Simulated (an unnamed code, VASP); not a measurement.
# TaAg2F6: VASP beside the unnamed code

Contents of INCAR:

```
SYSTEM = TaAg2F6
ALGO = Normal
EDIFF = 1E-7
EDIFFG = -0.04
ENCUT = 700
GGA = PE
GGA_COMPAT = .FALSE.
IBRION = 2
ISIF = 3
ISMEAR = 0
LASPH = .TRUE.
LCHARG = .FALSE.
LREAL = .FALSE.
LWAVE = .FALSE.
NELM = 120
NELMIN = 4
NSW = 90
PREC = Accurate
SIGMA = 0.1
```

Contents of KPOINTS:

```
k-points
0
G
  4 4 4
  0 0 0
```

The input POSCAR:

```
TaAg2F6
1.0
    0.0000000000      3.8836445000      3.8836445000
    3.8836445000      0.0000000000      3.8836445000
    3.8836445000      3.8836445000      0.0000000000
Ta Ag F
1 2 6
Direct
    0.0000000000      0.0000000000      0.0000000000
    0.2500000000      0.2500000000      0.2500000000
    0.7500000000      0.7500000000      0.7500000000
    0.7500000000      0.2500000000      0.2500000000
    0.2500000000      0.7500000000      0.7500000000
    0.2500000000      0.7500000000      0.2500000000
    0.7500000000      0.2500000000      0.7500000000
    0.2500000000      0.2500000000      0.7500000000
    0.7500000000      0.7500000000      0.2500000000
```

Input for the unnamed code:

```yaml
crystal:
  lattice:
    - [0.0, 3.8836445, 3.8836445]
    - [3.8836445, 0.0, 3.8836445]
    - [3.8836445, 3.8836445, 0.0]
  atoms:
    - { symbol: Ta, position: [0.0, 0.0, 0.0] }
    - { symbol: Ag, position: [0.25, 0.25, 0.25] }
    - { symbol: Ag, position: [0.75, 0.75, 0.75] }
    - { symbol: F, position: [0.75, 0.25, 0.25] }
    - { symbol: F, position: [0.25, 0.75, 0.75] }
    - { symbol: F, position: [0.25, 0.75, 0.25] }
    - { symbol: F, position: [0.75, 0.25, 0.75] }
    - { symbol: F, position: [0.25, 0.25, 0.75] }
    - { symbol: F, position: [0.75, 0.75, 0.25] }
basis:
  ecutwfc: 420
kpoints:
  mp_grid: { grid: [4, 4, 4] }
hamiltonian:
  xc: pbe
scf:
  occupations: { method: gaussian, width: 0.1 }
  lower_state_search: "off"
output:
  forces: true
  stress: true
  eigenvalues: true
relax:
  adjacent_minimum: "off"
  f_tol: 0.04
  max_steps: 70
  cell: { stress_tol: 0.4 }
```

Change from the starting cell: ordered vacancies on the cation sites of perovskite (Fm-3m, No. 225).

Alike in both runs: task relaxation of cell and atoms; functional PBE; k mesh 4 × 4 × 4; occupations gaussian, width 0.1 eV; no spin polarisation.

```csv
,VASP,unnamed code
version,VASP 6.6.1,unnamed code
potentials or method,"VASP PAW PBE potentials, release 64 (Ta_sv_GW, Ag_sv_GW, F), cutoff 700 eV","scalar-relativistic, plane waves, PAW"
valence electrons in the cell,93,93
```

|  | VASP | unnamed code | unnamed code less VASP |
| --- | --- | --- | --- |
| gap on the k mesh at the Fermi level, each at its own relaxed structure (eV) | none | none | - |
| relaxed volume (Å³/atom) | 17.55 | 18.16 | +0.613 |
| relaxed length of the cell vector where the two differ most in proportion (Å) | 6.067 | 6.137 | +0.0699 |

A gap of «none» marks a metal or a gap that the smearing closes.

Spin-orbit coupling is off throughout. Noted on VASP's run: the volume moved by over 15 %.

Run times:

|  | VASP | unnamed code |
| --- | --- | --- |
| wall time | not given | 14 s |
| run on | 1 core | 1 thread |
| processor | Intel Xeon Platinum 8488C (Sapphire Rapids) | AMD EPYC 9B45 (Zen 5) |
| launch command | `mpirun -np 1 vasp_std > vasp.out` | `dft run input.yaml --threads 1 --pin off --max-ram 2048MiB --backend cpu --events-out ev --progress --plain --runs-dir out` |

Each run was timed once on a host shared with other jobs, which can slow it. The unnamed code's time covers its whole relaxation, of 11 steps. The unnamed code was a development build.
